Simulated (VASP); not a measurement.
Here is a VASP 6.6.1 calculation.

INCAR

```
SYSTEM = ScSi2
ALGO = Normal
EDIFF = 1E-6
ENCUT = 500
GGA = PE
GGA_COMPAT = .False.
ISIF = 2
ISMEAR = 0
LASPH = .True.
LCHARG = .False.
LREAL = .False.
LWAVE = .False.
NBANDS = 16
NELM = 120
PREC = Accurate
SIGMA = 0.1
```

Contents of KPOINTS:

```
k-points
0
Gamma
  6 6 4
  0 0 0
```

POSCAR

```
ScSi2
1.0
    3.6599990000      0.0000000000      0.0000000000
   -1.8299990000      3.1696520000      0.0000000000
    0.0000000000      0.0000000000      3.8700000000
Sc Si
1 2
Direct
    0.0000000000      0.0000000000      0.0000000000
    0.3333330000      0.6666670000      0.5000000000
    0.6666670000      0.3333330000      0.5000000000
```

Potentials or basis: VASP PAW PBE potentials, release 64 (Sc_sv, Si).

Launch:

```sh
$ cat potpaw_PBE.64/Sc_sv/POTCAR potpaw_PBE.64/Si/POTCAR > POTCAR
$ mpirun -np 1 vasp_std > vasp.out
```

(1) What does it give for the band gap on the k mesh?

(2) Estimate the pressure.

## Answers

(1) zero (an odd number of electrons rules out a gap without spin polarisation).

(2) 24.8 GPa.

Caveat: the k points lie up to 0.41 Å⁻¹ apart, too coarse for converged energies and pressures of a metal; an odd number of electrons without spin polarisation forces a metal; a magnetic or distorted state may lie lower.

Cost: the PBE single point behind this (3 atoms in its input) needed 10 s (wall time) on one MPI rank of Intel Xeon 8481C. The host was shared with other jobs.
